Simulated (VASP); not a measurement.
# HfTi (P-6m2) in VASP: single point with LDA

Aim: the single point of HfTi with LDA.

Program: VASP 6.6.1. These are calculated values, not measurements. Logs are shortened: lines on timing, memory, paths and dates and some standing lists are left out, and cuts for length are marked.

## (1) The cell of the first run

It takes space group P-6m2 (No. 187, hexagonal). Conventional cell: a = 3.086 Å, b = 3.086 Å, c = 4.797 Å, α = 90.00°, β = 90.00°, γ = 120.00°. Within 3.9 Å of Hf (site symmetry -6m2) lie 6 Ti at 2.99 Å and 6 Hf at 3.09 Å. Ti (site symmetry -6m2) has 6 Hf at 2.99 Å and 6 Ti at 3.09 Å within 3.9 Å.

## (2) Single point, LDA

INCAR

```
SYSTEM = HfTi
PREC = Accurate
ENCUT = 500
EDIFF = 1E-6
ISMEAR = 1
SIGMA = 0.05
LREAL = .FALSE.
LASPH = .TRUE.
NELM = 120
ALGO = Normal
ISIF = 2
LWAVE = .FALSE.
LCHARG = .FALSE.
GGA = CA
NBANDS = 18
GGA_COMPAT = .FALSE.
```

KPOINTS

```
regular mesh
0
G
  13 13 7
  0 0 0
```

POSCAR

```
HfTi
1.0
    3.0861483000      0.0000000000      0.0000000000
   -1.5430741500      2.6726828300      0.0000000000
    0.0000000000      0.0000000000      4.7970642777
Hf Ti
1 1
Direct
    0.6666666667      0.3333333333      0.5000000000
    0.3333333333      0.6666666667      0.0000000000
```

Potentials or basis: VASP PAW LDA potentials, release 64 (Hf_pv, Ti_sv).

Started as:

```console
cat potpaw_LDA.64/Hf_pv/POTCAR potpaw_LDA.64/Ti_sv/POTCAR > POTCAR
mpirun -np 1 vasp_std > vasp.out
```

OUTCAR:

```text
SYSTEM = HfTi
   PREC = Accurate
   ENCUT = 500
   EDIFF = 1E-6
   ISMEAR = 1
   LREAL = .FALSE.
   LASPH = .TRUE.
   NELM = 120
   ISIF = 2
   GGA = CA

 ion  position               nearest neighbor table
   1  0.667  0.333  0.500-   2 2.99   2 2.99   2 2.99   2 2.99   2 2.99   2 2.99
   2  0.333  0.667  0.000-   1 2.99   1 2.99   1 2.99   1 2.99   1 2.99   1 2.99

  LATTYP: Found a hexagonal cell.
 ALAT       =     3.0861483000
 C/A-ratio  =     1.5543855354

  Lattice vectors:

 A1 = (   3.0861483000,   0.0000000000,   0.0000000000)
 A2 = (  -1.5430741500,   2.6726828300,   0.0000000000)
 A3 = (   0.0000000000,   0.0000000000,   4.7970642777)

Analysis of symmetry for initial positions (statically):
=====================================================================
 Subroutine PRICEL returns:
 Original cell was already a primitive cell.

 Routine SETGRP: Setting up the symmetry group for a
 hexagonal supercell.

 Subroutine GETGRP returns: Found 12 space group operations
 (whereof 12 operations were pure point group operations)
 out of a pool of 24 trial point group operations.

The static configuration has the point symmetry D_3h.

Analysis of symmetry for dynamics (positions and initial velocities):
=====================================================================
 Subroutine PRICEL returns:
 Original cell was already a primitive cell.

 Routine SETGRP: Setting up the symmetry group for a
 hexagonal supercell.

 Subroutine GETGRP returns: Found 12 space group operations
 (whereof 12 operations were pure point group operations)
 out of a pool of 24 trial point group operations.

The dynamic configuration has the point symmetry D_3h.

 Subroutine INISYM returns: Found 12 space group operations
 (whereof 12 operations are pure point group operations),
 and found     1 'primitive' translations

----------------------------------------------------------------------------------------

                                     Primitive cell

  volume of cell :      39.5676

  direct lattice vectors                    reciprocal lattice vectors
     3.086148300  0.000000000  0.000000000     0.324028499  0.187077941  0.000000000
    -1.543074150  2.672682830  0.000000000     0.000000000  0.374155881  0.000000000
     0.000000000  0.000000000  4.797064278     0.000000000  0.000000000  0.208460830

  length of vectors
     3.086148300  3.086148302  4.797064278     0.374155882  0.374155881  0.208460830

[... 78 lines left out ...]
   ENCUT  =  500.0 eV  36.75 Ry    6.06 a.u.   5.63  5.63  8.75*2*pi/ulx,y,z
   NELM   =    120;   NELMIN=  2; NELMDL= -5     # of ELM steps
   EDIFF  = 0.1E-05   stopping-criterion for ELM
   LREAL  =      F    real-space projection
   EDIFFG = 0.1E-04   stopping-criterion for IOM
   NSW    =      0    number of steps for IOM
   IBRION =     -1    ionic relax: 0-MD 1-quasi-New 2-CG
   NFREE  =      0    steps in history (QN), initial steepest desc. (CG)
   ISIF   =      2    stress and relaxation
   ISYM   =      2    0-nonsym 1-usesym 2-fastsym
   POTIM  = 0.5000    time-step for ionic-motion
   TEBEG  =    0.0;   TEEND  =   0.0 temperature during run
   PSTRESS=    0.0 pullay stress
   NELECT =      22.0000    total number of electrons
   NUPDOWN=      -1.0000    fix difference up-down
   EMIN   =  10.00;   EMAX   =-10.00  energy-range for DOS
   EFERMI =   0.00;   METHOD = LEGACY
   ISMEAR =     1;   SIGMA  =   0.05  broadening in eV -4-tet -1-fermi 0-gaus
   EFERMI_NEDOS =   21; number of points for ismear=-14 and -15
   IALGO  =     38    algorithm
   IMIX   =      4    mixing-type and parameters
     AMIX     =   0.40;   BMIX     =  1.00
     AMIX_MAG =   1.60;   BMIX_MAG =  1.00
  volume/ion in A,a.u.               =      19.78       133.51
  Fermi-wavevector in a.u.,A,eV,Ry     =   1.346178  2.543907 24.656411  1.812195
  Thomas-Fermi vector in A             =   2.474031
   LORBIT       =      0    0 simple, 1 ext, 2 COOP (PROOUT), +10 PAW based schemes
   GGA     = CA    functional components
   LHFCALC =     F    Hartree Fock is set to
   AEXX    =    0.0000 exact exchange contribution
   IVDW    =     0    specifies the selected vdW correction
   LEPSILON=     F    determine dielectric tensor
   LRPA    =     F    only Hartree local field effects (RPA)
 non-spin polarized calculation
 Methfessel and Paxton  Order N= 1 SIGMA  =   0.05
  energy-cutoff  :      500.00
  volume of cell :       39.57
 maximum number of plane-waves:      1031
 NGX is ok and might be reduce to    24

 number of electron      21.9999997 magnetization

 Free energy of the ion-electron system (eV)
  ---------------------------------------------------
  ext. energy  EPLUGINS =         0.00000000
  ---------------------------------------------------
  free energy    TOTEN  =       -19.08018692 eV

  energy without entropy =      -19.07964653  energy(sigma->0) =      -19.08000679

 E-fermi :   6.2574     XC(G=0): -11.6213

 val. band max:        6.2573512604   @ k =   0.3077   0.2308   0.2857
 cond. band min:       6.2739723732   @ k =   0.1538   0.0000   0.1429
 fundamental gap:      0.0166211129
 Fermi energy:         6.2574380084

 k-point     1 :       0.0000    0.0000    0.0000
  band No.  band energies     occupation
      1     -50.0014      2.00000
      2     -26.7514      2.00000
      3     -26.4404      2.00000
      4     -26.4404      2.00000
      5     -23.9826      2.00000
      6     -23.5490      2.00000
[... 481 lines left out ...]
      5     -23.9812      2.00000
      6     -23.7305      2.00000
[... 10 lines left out ...]
     17       8.8048      0.00000
     18      11.1652      0.00000

 [... further k-points ...]

------------------------ aborting loop because EDIFF is reached ----------------------------------------

  FORCE on cell =-STRESS in cart. coord.  units (eV):
  Direction    XX          YY          ZZ          XY          YZ          ZX
  --------------------------------------------------------------------------------------
  -------------------------------------------------------------------------------------
  Total       -1.7534549     -1.7534549     -1.6109766     -0.0000000      0.0000000      0.0000000
  in kB      -71.0011593    -71.0011595    -65.2319047     -0.0000000      0.0000000      0.0000000
  external PRESSURE =     -69.0780745 kB  Pullay stress =       0.0000000 kB

 VOLUME and BASIS-vectors are now :
 -----------------------------------------------------------------------------
  energy-cutoff  :      500.00
  volume of cell :       39.57
      direct lattice vectors                 reciprocal lattice vectors
     3.086148300  0.000000000  0.000000000     0.324028499  0.187077941  0.000000000
    -1.543074150  2.672682830  0.000000000     0.000000000  0.374155881  0.000000000
     0.000000000  0.000000000  4.797064278     0.000000000  0.000000000  0.208460830

 POSITION                                       TOTAL-FORCE (eV/Angst)
 -----------------------------------------------------------------------------------
      1.54307      0.89089      2.39853         0.000000      0.000000      0.000000
     -0.00000      1.78179      0.00000        -0.000000      0.000000      0.000000
 -----------------------------------------------------------------------------------
    total drift:                                0.000000     -0.000000     -0.000000

  FREE ENERGIE OF THE ION-ELECTRON SYSTEM (eV)
  ---------------------------------------------------
  free  energy   TOTEN  =       -19.0801869154 eV

  energy  without entropy=      -19.0796465322  energy(sigma->0) =      -19.08000679
```

stdout:

```text
POSCAR found type information on POSCAR HfTi
 POSCAR found :  2 types and       2 ions
 scaLAPACK will be used
 LDA part: xc-table for (Slater(with rela. corr.)+CA(PZ))
 , standard interpolation
 POSCAR, INCAR and KPOINTS ok, starting setup
 FFT: planning ... GRIDC
 FFT: planning ... GRID_SOFT
 FFT: planning ... GRID
 WAVECAR not read
 entering main loop
```

It took 46 s on 1 thread of Intel Xeon (Emerald Rapids), shared host; peak memory 0.18 GiB.

Results:

```yaml
Free_energy: -19.0802 eV
Pressure: -6.9 GPa
Band_gap_on_the_k_mesh: zero (bands 11 and 12 overlap by 1.06 eV)
```

Levels at points of the mesh, in eV from the Fermi level:
```csv
k point,band 7,band 8,band 9,band 10,band 11,band 12,band 13,band 14,band 15,band 16
"(0.00, 0.00, 0.00)",-29.81,-6.85,-3.15,0.72,0.72,1.04,1.12,1.51,1.51,1.77
```

Caveat: the cell stands under tension; spin-orbit coupling is left out, which moves the levels of the heavy elements.
